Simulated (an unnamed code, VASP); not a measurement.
## One calculation of SbPt, two programs

```
Pt Sb
1.0
     0.00000    2.77466    2.77466
     2.77466    0.00000    2.77466
     2.77466    2.77466    0.00000
Pt Sb
1 1
Cartesian
  2.7747 2.7747 2.7747
  0.0000 0.0000 0.0000
```

Alike in both runs: task single point; functional LDA; k mesh 12 × 12 × 12; occupations gaussian, width 0.05 eV; no spin polarisation.

```csv
,VASP,unnamed code
version,VASP 6.6.1,unnamed code
potentials or method,"VASP PAW LDA potentials, release 64 (Pt, Sb)","scalar-relativistic, plane waves, PAW"
plane-wave cutoff (eV),500,420
valence electrons in the cell,15,33
```

|  | VASP | unnamed code | unnamed code less VASP |
| --- | --- | --- | --- |
| gap on the k mesh at the Fermi level (eV) | none | none | - |
| pressure (GPa) | -7.7 | -7.9 | -0.19 |

LDA's correlation is that of Perdew and Zunger in VASP and of Perdew and Wang (1992) in the unnamed code. A gap of «none» marks a metal or a gap that the smearing closes. VASP's potentials hold 15 valence electrons a cell and the unnamed code's 33, so a difference there can come from the potentials and not from the codes.

Spin-orbit coupling is off throughout.

How long it took:

- unnamed code: 1.9 s of wall time on 2 threads of an Arm Neoverse V2, started by `dft run input.yaml --threads 2 --pin off --max-ram 2662MiB --backend cpu --events-out ev --progress --plain --runs-dir out`.

Each run was timed once on a host shared with other jobs, which can slow it. A run may also have computed things that aren't shown. The unnamed code was a development build. These times show the scale of the cost.
